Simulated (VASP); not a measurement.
# SiC (F-43m) in VASP: notebook

The runs below take SiC through single point, with LDA.

All numbers are computed with VASP 6.6.1; they aren't measurements. Logs are shortened: lines on timing, memory, paths and dates and some standing lists are left out, and cuts for length are marked.

## (1) The cell of the first run

Symmetry: F-43m, No. 216, cubic system. The conventional cell has a = 4.329 Å, b = 4.329 Å, c = 4.329 Å, α = 90.00°, β = 90.00°, γ = 90.00°. Si (site symmetry -43m) has 4 C at 1.87 Å within 2.5 Å. C (site symmetry -43m) has 4 Si at 1.87 Å within 2.5 Å.

## (2) Single point, LDA

Input file INCAR:

```
PREC     = Accurate       # precision mode
ENCUT    = 600            # plane-wave cutoff, eV
EDIFF    = 1E-6           # SCF threshold, eV
ISMEAR   = 0              # smearing method
SIGMA    = 0.01           # smearing width, eV
LREAL    = False          # projectors in reciprocal space
LASPH    = True           # aspherical terms in the spheres
NELM     = 120            # most SCF steps
ALGO     = Normal         # electronic algorithm
ISIF     = 2              # what is computed and relaxed
LWAVE    = False          # write WAVECAR
LCHARG   = True           # write CHGCAR
GGA      = CA             # functional
LELF     = True           # ELF
LVHAR    = True         
NBANDS   = 11             # bands
GGA_COMPAT= False
```

Input file KPOINTS:

```
Automatic mesh
0
Gamma
  10 10 10
```

Input file POSCAR:

```
SiC
1.0
    0.0000000000      2.1645570087      2.1645570087
    2.1645570087      0.0000000000      2.1645570087
    2.1645570087      2.1645570087      0.0000000000
Si C
1 1
Direct
    0.7500000000      0.7500000000      0.7500000000
    0.0000000000      0.0000000000      0.0000000000
```

Potentials or basis: VASP PAW LDA potentials, release 64 (Si, C).

Started as:

```sh
$ cat potpaw_LDA.64/Si/POTCAR potpaw_LDA.64/C/POTCAR > POTCAR
$ mpirun -np 1 vasp_std > vasp.out
```

OUTCAR:

```text
PREC = Accurate
   ENCUT = 600
   EDIFF = 1E-6
   ISMEAR = 0
   LREAL = False
   LASPH = True
   NELM = 120
   ISIF = 2
   GGA = CA

 ion  position               nearest neighbor table
   1  0.750  0.750  0.750-   2 1.87   2 1.87   2 1.87   2 1.87
   2  0.000  0.000  0.000-   1 1.87   1 1.87   1 1.87   1 1.87

  LATTYP: Found a face centered cubic cell.
 ALAT       =     4.3291140174

  Lattice vectors:

 A1 = (   0.0000000000,   2.1645570087,   2.1645570087)
 A2 = (   2.1645570087,   0.0000000000,   2.1645570087)
 A3 = (   2.1645570087,   2.1645570087,   0.0000000000)

Analysis of symmetry for initial positions (statically):
=====================================================================
 Subroutine PRICEL returns:
 Original cell was already a primitive cell.

 Routine SETGRP: Setting up the symmetry group for a
 face centered cubic supercell.

 Subroutine GETGRP returns: Found 24 space group operations
 (whereof 24 operations were pure point group operations)
 out of a pool of 48 trial point group operations.

The static configuration has the point symmetry T_d .

Analysis of symmetry for dynamics (positions and initial velocities):
=====================================================================
 Subroutine PRICEL returns:
 Original cell was already a primitive cell.

 Routine SETGRP: Setting up the symmetry group for a
 face centered cubic supercell.

 Subroutine GETGRP returns: Found 24 space group operations
 (whereof 24 operations were pure point group operations)
 out of a pool of 48 trial point group operations.

The dynamic configuration has the point symmetry T_d .

 Subroutine INISYM returns: Found 24 space group operations
 (whereof 24 operations are pure point group operations),
 and found     1 'primitive' translations

----------------------------------------------------------------------------------------

                                     Primitive cell

  volume of cell :      20.2832

  direct lattice vectors                    reciprocal lattice vectors
     0.000000000  2.164557009  2.164557009    -0.230994147  0.230994147  0.230994147
     2.164557009  0.000000000  2.164557009     0.230994147 -0.230994147  0.230994147
     2.164557009  2.164557009  0.000000000     0.230994147  0.230994147 -0.230994147

  length of vectors
     3.061145878  3.061145878  3.061145878     0.400093599  0.400093599  0.400093599

  position of ions in fractional coordinates (direct lattice)
     0.750000000  0.750000000  0.750000000
     0.000000000  0.000000000  0.000000000

  ion indices of the primitive-cell ions
   primitive index   ion index
                 1           1
                 2           2

----------------------------------------------------------------------------------------

 KPOINTS: Automatic mesh

Automatic generation of k-mesh.
 Grid dimensions read from file:
 generate k-points for:   10   10   10

 Generating k-lattice:

  Cartesian coordinates                     Fractional coordinates (reciprocal lattice)
    -0.023099415  0.023099415  0.023099415     0.100000000  0.000000000  0.000000000
     0.023099415 -0.023099415  0.023099415     0.000000000  0.100000000  0.000000000
     0.023099415  0.023099415 -0.023099415     0.000000000  0.000000000  0.100000000

  Length of vectors
     0.040009360  0.040009360  0.040009360

  Shift w.r.t. Gamma in fractional coordinates (k-lattice)
     0.000000000  0.000000000  0.000000000

 Subroutine IBZKPT returns following result:
 ===========================================

 Found     47 irreducible k-points:

 Following reciprocal coordinates:
            Coordinates               Weight
  0.000000  0.000000  0.000000      1.000000
  0.100000  0.000000  0.000000      8.000000
  0.200000  0.000000  0.000000      8.000000
  0.300000  0.000000  0.000000      8.000000
  0.400000  0.000000  0.000000      8.000000
  0.500000  0.000000  0.000000      4.000000
[... 16 lines left out ...]
  0.300000  0.300000  0.000000      6.000000
  0.400000  0.300000  0.000000     24.000000
 [... further k-points ...]
   k-points           NKPTS =     47   k-points in BZ     NKDIM =     47   number of bands    NBANDS=     11
   number of dos      NEDOS =    301   number of ions     NIONS =      2
   total plane-waves  NPLWV =  13824
   dimension x,y,z NGX =    24 NGY =   24 NGZ =   24
   dimension x,y,z NGXF=    48 NGYF=   48 NGZF=   48
   ions per type =               1   1
   NGX,Y,Z   is equivalent  to a cutoff of  13.03, 13.03, 13.03 a.u.
   NGXF,Y,Z  is equivalent  to a cutoff of  26.07, 26.07, 26.07 a.u.
 SYSTEM =  unknown system
   PREC   = accura    normal or accurate (medium, high low for compatibility)
   ISTART =      0    job   : 0-new  1-cont  2-samecut
   ICHARG =      2    charge: 1-file 2-atom 10-const
   ISPIN  =      1    spin polarized calculation?
   LNONCOLLINEAR =      F non collinear calculations
   LSORBIT =      F    spin-orbit coupling
   LASPH  =      T    aspherical Exc in radial PAW
   ENCUT  =  600.0 eV  44.10 Ry    6.64 a.u.   6.11  6.11  6.11*2*pi/ulx,y,z
   NELM   =    120;   NELMIN=  2; NELMDL= -5     # of ELM steps
   EDIFF  = 0.1E-05   stopping-criterion for ELM
   LREAL  =      F    real-space projection
   EDIFFG = 0.1E-04   stopping-criterion for IOM
   NSW    =      0    number of steps for IOM
   IBRION =     -1    ionic relax: 0-MD 1-quasi-New 2-CG
   NFREE  =      0    steps in history (QN), initial steepest desc. (CG)
   ISIF   =      2    stress and relaxation
   ISYM   =      2    0-nonsym 1-usesym 2-fastsym
   POTIM  = 0.5000    time-step for ionic-motion
   TEBEG  =    0.0;   TEEND  =   0.0 temperature during run
   PSTRESS=    0.0 pullay stress
   NELECT =       8.0000    total number of electrons
   NUPDOWN=      -1.0000    fix difference up-down
   EMIN   =  10.00;   EMAX   =-10.00  energy-range for DOS
   EFERMI =   0.00;   METHOD = LEGACY
   ISMEAR =     0;   SIGMA  =   0.01  broadening in eV -4-tet -1-fermi 0-gaus
   EFERMI_NEDOS =   21; number of points for ismear=-14 and -15
   IALGO  =     38    algorithm
   IMIX   =      4    mixing-type and parameters
     AMIX     =   0.40;   BMIX     =  1.00
     AMIX_MAG =   1.60;   BMIX_MAG =  1.00
  volume/ion in A,a.u.               =      10.14        68.44
  Fermi-wavevector in a.u.,A,eV,Ry     =   1.200584  2.268774 19.611456  1.441401
  Thomas-Fermi vector in A             =   2.336416
   LORBIT       =      0    0 simple, 1 ext, 2 COOP (PROOUT), +10 PAW based schemes
   GGA     = CA    functional components
   LHFCALC =     F    Hartree Fock is set to
   AEXX    =    0.0000 exact exchange contribution
   IVDW    =     0    specifies the selected vdW correction
   LEPSILON=     F    determine dielectric tensor
   LRPA    =     F    only Hartree local field effects (RPA)
 non-spin polarized calculation
 Gauss-broadening in eV      SIGMA  =   0.01
  energy-cutoff  :      600.00
  volume of cell :       20.28
 maximum number of plane-waves:       700
   NGX = 13   NGY = 13   NGZ = 13

 number of electron       8.0000000 magnetization

 Free energy of the ion-electron system (eV)
  ---------------------------------------------------
  ext. energy  EPLUGINS =         0.00000000
  ---------------------------------------------------
  free energy    TOTEN  =       -16.64463311 eV

  energy without entropy =      -16.64463311  energy(sigma->0) =      -16.64463311

 E-fermi :   8.3838     XC(G=0): -11.6417

 val. band max:        8.2893861858   @ k =   0.0000   0.0000   0.0000
 cond. band min:       9.5772377737   @ k =   0.5000   0.5000   0.0000
 fundamental gap:      1.2878515879
 Fermi energy:         8.3837634727

 k-point     1 :       0.0000    0.0000    0.0000
  band No.  band energies     occupation
      1      -7.1829      2.00000
      2       8.2894      2.00000
      3       8.2894      2.00000
      4       8.2894      2.00000
      5      14.8165      0.00000
      6      15.6198      0.00000
      7      15.6198      0.00000
      8      15.6198      0.00000
      9      22.8658      0.00000
     10      22.8658      0.00000
     11      24.7719      0.00000

 k-point     2 :       0.1000    0.0000    0.0000
  band No.  band energies     occupation
      1      -6.9839      2.00000
      2       7.2884      2.00000
      3       8.1543      2.00000
      4       8.1543      2.00000
      5      14.9867      0.00000
      6      15.8648      0.00000
      7      15.8648      0.00000
      8      15.9574      0.00000
      9      21.8875      0.00000
     10      21.8875      0.00000
     11      24.5273      0.00000

 k-point     3 :       0.2000    0.0000    0.0000
  band No.  band energies     occupation
      1      -6.3946      2.00000
      2       5.1602      2.00000
      3       7.8450      2.00000
      4       7.8450      2.00000
      5      14.6272      0.00000
      6      16.2204      0.00000
      7      16.2204      0.00000
      8      17.1779      0.00000
      9      21.2095      0.00000
     10      21.2095      0.00000
     11      23.6622      0.00000

 k-point     4 :       0.3000    0.0000    0.0000
  band No.  band energies     occupation
      1      -5.4485      2.00000
      2       2.8185      2.00000
      3       7.5270      2.00000
      4       7.5270      2.00000
      5      14.2152      0.00000
      6      16.0648      0.00000
      7      16.0648      0.00000
      8      18.0900      0.00000
      9      22.0422      0.00000
     10      22.0422      0.00000
     11      23.4230      0.00000
[... 239 lines left out ...]
 k-point    22 :      -0.2000    0.2000    0.0000
  band No.  band energies     occupation
      1      -5.1318      2.00000
      2       3.4973      2.00000
      3       5.0150      2.00000
      4       7.6399      2.00000
      5      14.8529      0.00000
      6      16.4050      0.00000
      7      16.6816      0.00000
      8      17.5008      0.00000
      9      19.8235      0.00000
     10      23.7076      0.00000
     11      27.5503      0.00000

 k-point    23 :       0.3000    0.3000    0.0000
  band No.  band energies     occupation
      1      -4.8619      2.00000
      2       3.9783      2.00000
      3       5.8910      2.00000
      4       5.8910      2.00000
      5      11.4153      0.00000
      6      13.8619      0.00000
      7      19.8636      0.00000
      8      19.8636      0.00000
      9      20.8188      0.00000
     10      25.4645      0.00000
     11      30.0645      0.00000

 k-point    24 :       0.4000    0.3000    0.0000
  band No.  band energies     occupation
      1      -3.9677      2.00000
      2       2.7325      2.00000
      3       5.0839      2.00000
      4       5.6255      2.00000
      5      11.1082      0.00000
      6      13.8744      0.00000
      7      19.9870      0.00000
      8      20.2558      0.00000
      9      22.1083      0.00000
     10      26.4360      0.00000
     11      29.7103      0.00000

 [... further k-points ...]

------------------------ aborting loop because EDIFF is reached ----------------------------------------

  FORCE on cell =-STRESS in cart. coord.  units (eV):
  Direction    XX          YY          ZZ          XY          YZ          ZX
  --------------------------------------------------------------------------------------
  -------------------------------------------------------------------------------------
  Total        0.0300992      0.0300992      0.0300992      0.0000000     -0.0000000      0.0000000
  in kB        2.3775422      2.3775422      2.3775422      0.0000000     -0.0000000      0.0000000
  external PRESSURE =       2.3775422 kB  Pullay stress =       0.0000000 kB

 VOLUME and BASIS-vectors are now :
 -----------------------------------------------------------------------------
  energy-cutoff  :      600.00
  volume of cell :       20.28
      direct lattice vectors                 reciprocal lattice vectors
     0.000000000  2.164557009  2.164557009    -0.230994147  0.230994147  0.230994147
     2.164557009  0.000000000  2.164557009     0.230994147 -0.230994147  0.230994147
     2.164557009  2.164557009  0.000000000     0.230994147  0.230994147 -0.230994147

 POSITION                                       TOTAL-FORCE (eV/Angst)
 -----------------------------------------------------------------------------------
      3.24684      3.24684      3.24684        -0.000000     -0.000000     -0.000000
      0.00000      0.00000      0.00000         0.000000      0.000000      0.000000
 -----------------------------------------------------------------------------------
    total drift:                                0.000000      0.000000      0.000000

  FREE ENERGIE OF THE ION-ELECTRON SYSTEM (eV)
  ---------------------------------------------------
  free  energy   TOTEN  =       -16.6446331079 eV

  energy  without entropy=      -16.6446331079  energy(sigma->0) =      -16.64463311
```

It took 5.4 s on 1 thread of Intel Xeon 8481C, shared host; peak memory 0.13 GiB.

Results:

* Free energy: -16.6446 eV
* Pressure: 0.2 GPa
* Band gap on the k mesh: 1.29 eV (least direct gap 4.52 eV)

Levels at points of the mesh, in eV from the valence-band top:
| k point | band 1 | band 2 | band 3 | band 4 | band 5 | band 6 | band 7 | band 8 |
| --- | --- | --- | --- | --- | --- | --- | --- | --- |
| (0.00, 0.00, 0.00) | -15.47 | 0.00 | 0.00 | 0.00 | 6.53 | 7.33 | 7.33 | 7.33 |
| (0.50, 0.00, 0.00) | -11.78 | -8.67 | -1.06 | -1.06 | 5.57 | 7.21 | 7.21 | 10.03 |
| (0.50, 0.50, 0.00) | -10.28 | -7.88 | -3.23 | -3.23 | 1.29 | 4.26 | 14.06 | 14.06 |

(Part 1 of 2 ends here.)
